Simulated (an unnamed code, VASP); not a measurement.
# Mg in VASP and in the unnamed code

```xyz
4
Lattice="3.1499 0.0000 0.0000 -1.5750 2.7279 0.0000 0.0000 0.0000 15.1480" Properties=species:S:1:pos:R:3 pbc="T T T"
Mg    0.0000    1.8186   13.8744
Mg    1.5750    0.9093   11.2119
Mg    0.0000    1.8186    3.9361
Mg    1.5750    0.9093    1.2737
```

Alike in both runs: task relaxation of cell and atoms; functional PBE; k mesh 12 × 12 × 4; occupations gaussian, width 0.1 eV; no spin polarisation.

```csv
,VASP,unnamed code
version,VASP 6.6.1,unnamed code
potentials or method,"VASP PAW PBE potentials, release 64 (Mg), cutoff 600 eV","scalar-relativistic, plane waves, PAW"
valence electrons in the cell,8,40
```

|  | VASP | unnamed code | unnamed code less VASP |
| --- | --- | --- | --- |
| gap on the k mesh at the Fermi level, each at its own relaxed structure (eV) | none | none | - |
| relaxed volume (Å³/atom) | 32.53 | 31.93 | -0.599 |
| relaxed length of the cell vector where the two differ most (Å) | 15.496 | 15.157 | -0.3393 |

A gap of «none» marks a metal or a gap that the smearing closes. VASP's potentials hold 8 valence electrons a cell and the unnamed code's 40, so a difference there can come from the potentials and not from the codes.

Time and hardware:

- unnamed code: 12 s of wall time on 2 threads of an Intel Xeon Platinum 8488C (Sapphire Rapids), started by `dft run input.yaml --threads 2 --pin off --max-ram 5120MiB --backend cpu --events-out ev --progress --plain --runs-dir out`.

Each run was timed once on a shared host, so it is rough. The unnamed code's time covers its whole relaxation, of 4 steps. The unnamed code was a development build. These times show the scale of the cost.
